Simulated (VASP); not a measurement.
Input of a VASP 6.6.1 run:

The input POSCAR:

```
H6C2O
1.0
    7.5290720000      0.0000000000      0.0000000000
    0.0000000000      7.5290720000      0.0000000000
    0.0000000000      0.0000000000      7.5290720000
C O H
8 4 24
Direct
    0.4542162607      0.3041041139      0.0299002261
    0.3492797472      0.4710422011      0.0681088504
    0.9666695731      0.5193132024      0.5477440979
    1.0761416176      0.6499258319      0.4416509674
    0.1891679491      0.8722100000      0.8760533035
    0.0898401759      1.0411594346      0.8338900855
    0.6191753044      0.1105367436      0.4651789597
    0.5461149123      0.2919278142      0.5103504868
    0.1652084602      0.4301093567      0.0660222769
    0.9867290473      0.6870568845      0.2755494502
   -0.0084261156      1.0139322229      0.6734661547
    0.3616361039      0.2723993923      0.5491693660
    0.1000208651      0.5308481870      0.1138058899
    0.3883005697      0.5245427570      0.1981885649
    0.3803902151      0.5732801712     -0.0309605072
    0.5961570458      0.3296761348      0.0447768006
    0.4164465443      0.1997114807      0.1228297253
    0.4300641004      0.2571919207     -0.1048319886
    0.9882622635      0.8142861513      0.2607778906
    1.0947194825      0.7733746428      0.5164443220
    1.2078363471      0.5934167649      0.4090905876
    1.0396311255      0.4751600876      0.6662718523
    0.8424860520      0.5811188230      0.5922563474
    0.9345757065      0.4036050795      0.4653057970
   -0.0423559421      1.1289874767      0.6299836445
   -0.0007912806      1.0759464025      0.9425640731
    0.1823089095      1.1511761104      0.8165016312
    0.2592250166      0.8854823929      1.0020554669
    0.0983191547      0.7596138437      0.8863096992
    0.2871268087      0.8432170120      0.7730703377
    0.3096681546      0.3888321961      0.5559468473
    0.6159097278      0.3481064435      0.6254430753
    0.5652004490      0.3831040246      0.3983379684
    0.7552967154      0.1211817984      0.4165615458
    0.6191501195      0.0235101395      0.5808093539
    0.5395970134      0.0496122611      0.3606249498
```

The input INCAR.step1:

```
SYSTEM = H6C2O
ALGO     = Normal         ! electronic algorithm
EDIFF    = 1E-4           ! SCF threshold, eV
ENCUT    = 520            ! plane-wave cutoff, eV
GGA      = PE             ! functional
ISMEAR   = -1             ! smearing method
LASPH    = .True.         ! aspherical terms in the spheres
LCHARG   = .False.        ! write CHGCAR
LREAL    = Auto         
LWAVE    = .True.         ! write WAVECAR
NBANDS   = 64             ! bands
NELM     = 60             ! most SCF steps
PREC     = Accurate       ! precision mode
SIGMA    = 0.05           ! smearing width, eV
```

INCAR.step2

```
SYSTEM = H6C2O
ALGO     = Normal         ! electronic algorithm
EDIFF    = 1E-7           ! SCF threshold, eV
ENCUT    = 520            ! plane-wave cutoff, eV
ISIF     = 2              ! what is computed and relaxed
ISMEAR   = -1             ! smearing method
ISTART   = 1            
IVDW     = 12             ! dispersion correction
LASPH    = .True.         ! aspherical terms in the spheres
LCHARG   = .False.        ! write CHGCAR
LMIXTAU  = .True.       
LREAL    = Auto         
LWAVE    = .False.        ! write WAVECAR
METAGGA  = R2SCAN         ! meta-GGA
NBANDS   = 64             ! bands
NELM     = 60             ! most SCF steps
PREC     = Accurate       ! precision mode
SIGMA    = 0.05           ! smearing width, eV
VDW_A1   = 0.49484001   
VDW_A2   = 5.73083694   
VDW_S6   = 1.0          
VDW_S8   = 0.78981345
```

File KPOINTS:

```
k-points
0
Gamma
  1 1 1
  0 0 0
```

Potentials or basis: VASP PAW PBE potentials, release 64 (C, O, H).

Launch:

```bash
$ cat potpaw_PBE.64/C/POTCAR potpaw_PBE.64/O/POTCAR potpaw_PBE.64/H/POTCAR > POTCAR
$ cp INCAR.step1 INCAR
$ mpirun -np 1 vasp_gam > vasp.out
$ cp INCAR.step2 INCAR
$ mpirun -np 1 vasp_gam > vasp.out
```

Q: Estimate the pressure.

A: -0.1 GPa.

Q: Estimate the band gap on the k mesh.

A: 5.24 eV.

Q: Estimate the largest force.

A: 0.232 eV/Å.

Stress tensor (GPa, compression positive):
```
 0.05  0.03  0.20
 0.03 -0.16 -0.18
 0.20 -0.18 -0.11
```

Caveat: the k points lie up to 0.83 Å⁻¹ apart; the PAW data sets were made with another functional, which shifts forces and pressure a little.

Cost: the r2SCAN+D3(BJ) single point behind this (36 atoms in its input) took 2.4 min of wall time on one MPI rank of Intel Xeon 6975P-C (Granite Rapids). The host was shared with other jobs.
